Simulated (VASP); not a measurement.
A run of VASP 6.6.1:

Contents of INCAR:

```
SYSTEM = MoS2
PREC     = Accurate       ! precision mode
ENCUT    = 400            ! plane-wave cutoff, eV
EDIFF    = 1E-6           ! SCF threshold, eV
ISMEAR   = 0              ! smearing method
SIGMA    = 0.03           ! smearing width, eV
LREAL    = .False.        ! projectors in reciprocal space
LASPH    = .True.         ! aspherical terms in the spheres
NELM     = 120            ! most SCF steps
ALGO     = Normal         ! electronic algorithm
ISIF     = 2              ! what is computed and relaxed
LWAVE    = .False.        ! write WAVECAR
LCHARG   = .True.         ! write CHGCAR
LDIPOL   = .True.       
IDIPOL   = 3            
DIPOL    = 0.5 0.5 0.285
GGA      = PS             ! functional
LELF     = .True.         ! ELF
LVHAR    = .True.       
LVACPOTAV= .True.       
NBANDS   = 20             ! bands
GGA_COMPAT= .False.      
NELMDL   = -8
```

KPOINTS

```
Automatic mesh
0
Gamma
  12 12 1
  0 0 0
```

POSCAR

```
MoS2
1.0
    3.1406555378      0.0000000000      0.0000000000
   -1.5703277689      2.7198874803      0.0000000000
    0.0000000000      0.0000000000     30.0399999981
S Mo
2 1
Direct
    0.6666666667      0.3333333333      0.2330742947
    0.6666666667      0.3333333333      0.3368324963
    0.3333333333      0.6666666667      0.2849533955
```

Potentials or basis: VASP PAW PBE potentials, release 64 (S, Mo_sv).

Run with:

```sh
$ cat potpaw_PBE.64/S/POTCAR potpaw_PBE.64/Mo_sv/POTCAR > POTCAR
$ mpirun -np 1 vasp_std > vasp.out
```

Hardware: 1 thread of Intel(R) Xeon(R) Processor (Emerald Rapids), on a shared host.

Problem. How long does it take, and how much memory?

Solution. It took 85 s on 1 thread of Intel(R) Xeon(R) Processor (Emerald Rapids), with other jobs on the host, peak memory 0.29 GiB. Counts: scf iterations 26, k points 19.
